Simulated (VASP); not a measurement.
Set up this calculation in VASP 6.6.1, as the native input.

```yaml
Task: single point
Functional: r2SCAN
Potentials_or_basis: VASP PAW PBE potentials, release 64 (Na_sv, Cl)
Cutoff: 1250 eV
k_mesh: 8 × 8 × 8
Occupations: gaussian, width 0.01 eV
Spin: no spin polarisation
Dipole_correction: no
Further_INCAR_settings: ALGO = Normal; EDIFF = 1e-06; NBANDS = 15
```

Crystal: NaCl.

```xyz
2
Lattice="3.6021 0.0000 0.0000 0.0000 3.6021 0.0000 0.0000 0.0000 3.6021" Properties=species:S:1:pos:R:3 pbc="T T T"
Na    0.0000    0.0000    0.0000
Cl    1.8010    1.8010    1.8010
```

This cell differs from its parent crystal: strain +4.1%.

One way to write it, as run:

POSCAR

```
NaCl
1.0
    3.6020791545      0.0000000000      0.0000000000
    0.0000000000      3.6020791545      0.0000000000
    0.0000000000      0.0000000000      3.6020791545
Na Cl
1 1
Direct
    0.0000000000      0.0000000000      0.0000000000
    0.5000000000      0.5000000000      0.5000000000
```

INCAR.step1

```
SYSTEM = NaCl
PREC = Accurate
ENCUT = 1250
ISMEAR = 0
SIGMA = 0.01
LREAL = .FALSE.
LASPH = .TRUE.
NELM = 120
NBANDS = 15
GGA = PE
ALGO = Normal
EDIFF = 1E-5
LWAVE = .TRUE.
LCHARG = .FALSE.
GGA_COMPAT = .FALSE.
```

INCAR.step2

```
SYSTEM = NaCl
PREC = Accurate
ENCUT = 1250
EDIFF = 1E-6
ISMEAR = 0
SIGMA = 0.01
LREAL = .FALSE.
LASPH = .TRUE.
NELM = 120
ALGO = Normal
ISIF = 2
LWAVE = .FALSE.
LCHARG = .TRUE.
METAGGA = R2SCAN
LMIXTAU = .TRUE.
LELF = .TRUE.
LVHAR = .TRUE.
NBANDS = 15
ISTART = 1
GGA_COMPAT = .FALSE.
```

KPOINTS

```
regular mesh
0
G
  8 8 8
  0 0 0
```

Potentials or basis: VASP PAW PBE potentials, release 64 (Na_sv, Cl).

Run with:

```bash
$ cat potpaw_PBE.64/Na_sv/POTCAR potpaw_PBE.64/Cl/POTCAR > POTCAR
$ cp INCAR.step1 INCAR
$ mpirun -np 1 vasp_std > vasp.out
$ cp INCAR.step2 INCAR
$ mpirun -np 1 vasp_std > vasp.out
```

It gave:

```yaml
Pressure: -2.7 GPa
Band_gap_on_the_k_mesh: 4.50 eV (least direct gap 4.94 eV)
```

Caveat: the cell differs from its parent crystal (strain +4.1%); the structure was generated, so it needn't be the stable form of NaCl; the PAW data sets were made with another functional, which shifts forces and pressure a little.

It took 3.2 min on 1 thread of AMD EPYC 7R13 Processor (Zen 3) (shared host), peak memory 0.29 GiB.
